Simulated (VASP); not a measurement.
# Li in VASP: single point with PBE

Aim: the single point of Li with PBE.

Program: VASP 6.6.1. These are calculated values, not measurements. Logs are shortened: lines on timing, memory, paths and dates and some standing lists are left out, and cuts for length are marked.

## 1. The cell of the first run

The cell holds a sublattice, 1 atom: a = 5.112 Å, b = 5.116 Å, c = 5.483 Å, α = 117.15°, β = 90.13°, γ = 119.29°.

## 2. Single point, PBE

Contents of INCAR:

```
ALGO = Normal
EDIFF = 1E-6
ENCUT = 650
GGA = PE
GGA_COMPAT = False
ISIF = 2
ISMEAR = 0
LASPH = True
LCHARG = False
LREAL = False
LWAVE = False
NBANDS = 8
NELM = 120
PREC = Accurate
SIGMA = 0.1
```

Contents of KPOINTS:

```
k-points
0
Gamma
  6 8 6
```

Contents of POSCAR:

```
Li
1.0
    5.1122536040      0.0000000000      0.0000000000
   -2.5028538524      4.4624870843      0.0000000000
   -0.0128415723     -2.8756140224      4.6683140489
Li
1
Direct
    0.1101410000      0.2604330000      0.4003320000
```

Potentials or basis: VASP PAW PBE potentials, release 64 (Li_sv).

On the command line:

```bash
$ cat potpaw_PBE.64/Li_sv/POTCAR > POTCAR
$ mpirun -np 1 vasp_std > vasp.out
```

OUTCAR:

```text
EDIFF = 1E-6
   ENCUT = 650
   GGA = PE
   ISIF = 2
   ISMEAR = 0
   LASPH = True
   LREAL = False
   NELM = 120
   PREC = Accurate

 ion  position               nearest neighbor table
   1  0.110  0.260  0.400-

  LATTYP: Found a triclinic cell.
 ALAT       =     5.1694059660
 B/A-ratio  =     0.9889441142
 C/A-ratio  =     1.0606491318
 COS(alpha) =     0.0023421021
 COS(beta)  =     0.4539281597
 COS(gamma) =     0.5047774868

  Lattice vectors:

 A1 = (   2.6093997516,   4.4624870843,   0.0000000000)
 A2 = (   5.1122536040,   0.0000000000,   0.0000000000)
 A3 = (   0.0128415723,   2.8756140224,  -4.6683140489)

Analysis of symmetry for initial positions (statically):
=====================================================================
 Subroutine PRICEL returns:
 Original cell was already a primitive cell.

 Routine SETGRP: Setting up the symmetry group for a
 triclinic supercell.

 Subroutine GETGRP returns: Found  2 space group operations
 (whereof  1 operations were pure point group operations)
 out of a pool of  2 trial point group operations.

The static configuration has the point symmetry C_1 .
 The point group associated with its full space group is S_2 .

Analysis of symmetry for dynamics (positions and initial velocities):
=====================================================================
 Subroutine PRICEL returns:
 Original cell was already a primitive cell.

 Routine SETGRP: Setting up the symmetry group for a
 triclinic supercell.

 Subroutine GETGRP returns: Found  2 space group operations
 (whereof  1 operations were pure point group operations)
 out of a pool of  2 trial point group operations.

The dynamic configuration has the point symmetry C_1 .
 The point group associated with its full space group is S_2 .

 Subroutine INISYM returns: Found  2 space group operations
 (whereof  1 operations are pure point group operations),
 and found     1 'primitive' translations

----------------------------------------------------------------------------------------

                                     Primitive cell

  volume of cell :     106.5000

  direct lattice vectors                    reciprocal lattice vectors
     5.112253604  0.000000000  0.000000000     0.195608449  0.109709978  0.068117841
    -2.502853852  4.462487084  0.000000000     0.000000000  0.224090284  0.138036378
[... 84 lines left out ...]
   LREAL  =      F    real-space projection
   EDIFFG = 0.1E-04   stopping-criterion for IOM
   NSW    =      0    number of steps for IOM
   IBRION =     -1    ionic relax: 0-MD 1-quasi-New 2-CG
   NFREE  =      0    steps in history (QN), initial steepest desc. (CG)
   ISIF   =      2    stress and relaxation
   ISYM   =      2    0-nonsym 1-usesym 2-fastsym
   POTIM  = 0.5000    time-step for ionic-motion
   TEBEG  =    0.0;   TEEND  =   0.0 temperature during run
   PSTRESS=    0.0 pullay stress
   NELECT =       3.0000    total number of electrons
   NUPDOWN=      -1.0000    fix difference up-down
   EMIN   =  10.00;   EMAX   =-10.00  energy-range for DOS
   EFERMI =   0.00;   METHOD = LEGACY
   ISMEAR =     0;   SIGMA  =   0.10  broadening in eV -4-tet -1-fermi 0-gaus
   EFERMI_NEDOS =   21; number of points for ismear=-14 and -15
   IALGO  =     38    algorithm
   IMIX   =      4    mixing-type and parameters
     AMIX     =   0.40;   BMIX     =  1.00
     AMIX_MAG =   1.60;   BMIX_MAG =  1.00
  volume/ion in A,a.u.               =     106.50       718.70
  Fermi-wavevector in a.u.,A,eV,Ry     =   0.498118  0.941306  3.375897  0.248121
  Thomas-Fermi vector in A             =   1.504943
   LORBIT       =      0    0 simple, 1 ext, 2 COOP (PROOUT), +10 PAW based schemes
   GGA     = PE    functional components
   LHFCALC =     F    Hartree Fock is set to
   AEXX    =    0.0000 exact exchange contribution
   IVDW    =     0    specifies the selected vdW correction
   LEPSILON=     F    determine dielectric tensor
   LRPA    =     F    only Hartree local field effects (RPA)
 non-spin polarized calculation
 Gauss-broadening in eV      SIGMA  =   0.10
  energy-cutoff  :      650.00
  volume of cell :      106.50
 maximum number of plane-waves:      4031
 NGX is ok and might be reduce to    48
   NGX = 21   NGY = 21   NGZ = 23

 number of electron       3.0000000 magnetization

 Free energy of the ion-electron system (eV)
  ---------------------------------------------------
  ext. energy  EPLUGINS =         0.00000000
  ---------------------------------------------------
  free energy    TOTEN  =        -0.74430559 eV

  energy without entropy =       -0.73749207  energy(sigma->0) =       -0.74089883

 E-fermi :  -1.8567     XC(G=0):  -3.9843

 val. band max:       -1.8817659753   @ k =   0.1667   0.5000   0.1667
 cond. band min:      -1.8548566689   @ k =  -0.1667   0.1250   0.5000
 fundamental gap:      0.0269093064
 Fermi energy:        -1.8567428701

 k-point     1 :       0.0000    0.0000    0.0000
  band No.  band energies     occupation
      1     -51.0898      2.00000
      2      -3.2878      2.00000
      3       1.9752      0.00000
      4       2.5895      0.00000
      5       2.6411      0.00000
      6       3.8580      0.00000
      7       5.0947      0.00000
      8       5.2254      0.00000
[... 243 lines left out ...]
 k-point    24 :       0.1667    0.5000    0.0000
  band No.  band energies     occupation
      1     -51.0897      2.00000
      2      -1.5107      0.00000
      3      -0.1163      0.00000
      4       0.4132      0.00000
      5       0.9959      0.00000
      6       2.3545      0.00000
      7       3.9656      0.00000
      8       6.1120      0.00000

 [... further k-points ...]

------------------------ aborting loop because EDIFF is reached ----------------------------------------

  FORCE on cell =-STRESS in cart. coord.  units (eV):
  Direction    XX          YY          ZZ          XY          YZ          ZX
  --------------------------------------------------------------------------------------
  -------------------------------------------------------------------------------------
  Total       -0.9447971     -0.9289166     -0.7464144      0.0057454     -0.0203116      0.0161888
  in kB      -14.2134569    -13.9745515    -11.2290021      0.0864339     -0.3055665      0.2435427
  external PRESSURE =     -13.1390035 kB  Pullay stress =       0.0000000 kB

 VOLUME and BASIS-vectors are now :
 -----------------------------------------------------------------------------
  energy-cutoff  :      650.00
  volume of cell :      106.50
      direct lattice vectors                 reciprocal lattice vectors
     5.112253604  0.000000000  0.000000000     0.195608449  0.109709978  0.068117841
    -2.502853852  4.462487084  0.000000000     0.000000000  0.224090284  0.138036378
    -0.012841572 -2.875614022  4.668314049     0.000000000  0.000000000  0.214210096

 POSITION                                       TOTAL-FORCE (eV/Angst)
 -----------------------------------------------------------------------------------
     -0.09390      0.01098      1.86888        -0.000000      0.000000      0.000000
 -----------------------------------------------------------------------------------
    total drift:                                0.000001      0.000001      0.000003

  FREE ENERGIE OF THE ION-ELECTRON SYSTEM (eV)
  ---------------------------------------------------
  free  energy   TOTEN  =        -0.7443055884 eV

  energy  without entropy=       -0.7374920706  energy(sigma->0) =       -0.74089883
```

OSZICAR:

```text
N       E                     dE             d eps       ncg     rms          rms(c)
DAV:   1     0.338556978475E+01    0.33856E+01   -0.14884E+03  2368   0.238E+02
DAV:   2     0.497616504784E-01   -0.33358E+01   -0.33269E+01  3224   0.234E+01
DAV:   3    -0.667537053382E+00   -0.71730E+00   -0.71404E+00  3040   0.140E+01
DAV:   4    -0.727345075582E+00   -0.59808E-01   -0.59756E-01  3616   0.340E+00
DAV:   5    -0.727722135318E+00   -0.37706E-03   -0.37706E-03  3008   0.353E-01    0.670E-01
DAV:   6    -0.734787972954E+00   -0.70658E-02   -0.29963E-03  2784   0.215E-01    0.421E-01
DAV:   7    -0.743823421113E+00   -0.90354E-02   -0.11326E-02  2416   0.453E-01    0.105E-01
DAV:   8    -0.744284622528E+00   -0.46120E-03   -0.74151E-04  4072   0.187E-01    0.797E-03
DAV:   9    -0.744299886408E+00   -0.15264E-04   -0.13410E-05  3192   0.147E-02    0.353E-03
DAV:  10    -0.744306034724E+00   -0.61483E-05   -0.58961E-06  3584   0.572E-03    0.246E-03
DAV:  11    -0.744305588362E+00    0.44636E-06   -0.15883E-07  3112   0.184E-03
   1 F= -.74430559E+00 E0= -.74089883E+00  d E =-.681352E-02
```

stdout:

```text
POSCAR found type information on POSCAR Li
 POSCAR found :  1 types and       1 ions
 scaLAPACK will be used
 LDA part: xc-table for (Slater+PW92), standard interpolation
 POSCAR, INCAR and KPOINTS ok, starting setup
 FFT: planning ... GRIDC
 FFT: planning ... GRID_SOFT
 FFT: planning ... GRID
 WAVECAR not read
 entering main loop
```

Wall time 2.3 min (1 thread of AMD EPYC 7R43 (Zen 3), shared host); peak memory 0.34 GiB.

What came out:

- Free energy: -0.7443 eV
- Pressure: -1.3 GPa
- Band gap on the k mesh: zero (an odd number of electrons rules out a gap without spin polarisation)

Stress tensor (GPa, compression positive):
```
-1.42  0.01  0.02
 0.01 -1.40 -0.03
 0.02 -0.03 -1.12
```

Levels at points of the mesh, in eV from the Fermi level:
```
           k point  band 1  band 2  band 3  band 4  band 5  band 6
(0.00, 0.00, 0.00)  -49.23   -1.43    3.83    4.45    4.50    5.71
(0.50, 0.00, 0.00)  -49.23    0.35    0.52    3.69    3.88    5.57
(0.00, 0.50, 0.00)  -49.23    0.86    0.91    2.68    3.16    3.97
(0.50, 0.50, 0.00)  -49.23    0.41    0.55    3.66    3.81    5.54
(0.00, 0.00, 0.50)  -49.23   -0.10    0.41    4.14    4.21    6.39
(0.50, 0.00, 0.50)  -49.23    0.91    1.00    2.55    3.15    3.82
(0.00, 0.50, 0.50)  -49.23    0.40    0.54    3.57    3.89    5.36
(0.50, 0.50, 0.50)  -49.23    0.92    1.02    2.61    3.06    3.88
```

The gap in the log of VASP goes by the Fermi energy; the results here count the filled bands.